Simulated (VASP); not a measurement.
## TaN: single point with PBEsol

The system is TaN.

```
Ta N
1.0
     5.19100    0.00000    0.00000
    -2.59550    4.49554    0.00000
     0.00000    0.00000    2.90800
Ta N
3 3
Direct
  0.00000 0.00000 0.00000
  0.33333 0.66667 0.50000
  0.66667 0.33333 0.50000
  0.50000 0.00000 0.00000
  0.50000 0.50000 0.00000
  0.00000 0.50000 0.00000
```

```yaml
Program: VASP 6.6.1
Task: single point
Functional: PBEsol
Potentials_or_basis: VASP PAW PBE potentials, release 64 (Ta_pv, N)
Cutoff: 600 eV
k_mesh: 5 × 5 × 8
Occupations: methfessel-paxton, width 0.1 eV
Spin: no spin polarisation
```

```yaml
Pressure: 1.7 GPa
Band_gap_on_the_k_mesh: zero (bands 24 and 25 overlap by 2.15 eV)
```

Stress tensor (GPa, compression positive):
```
1.66 0.00 0.00
0.00 1.66 0.00
0.00 0.00 1.90
```

Levels at points of the mesh, in eV from the Fermi level:
```
           k point  band 22  band 23  band 24  band 25  band 26  band 27
(0.00, 0.00, 0.00)    -2.50    -2.10    -1.29    -1.29     0.79     0.79
(0.00, 0.00, 0.50)    -3.11    -1.92     0.86     0.86     1.48     1.72
```

It took 49 s on 1 thread of Intel Xeon 8481C, with other jobs on the host, peak memory 0.23 GiB.

Caveat: the PAW data sets were made with another functional, which shifts forces and pressure a little; spin-orbit coupling is left out, which moves the levels of the heavy elements.
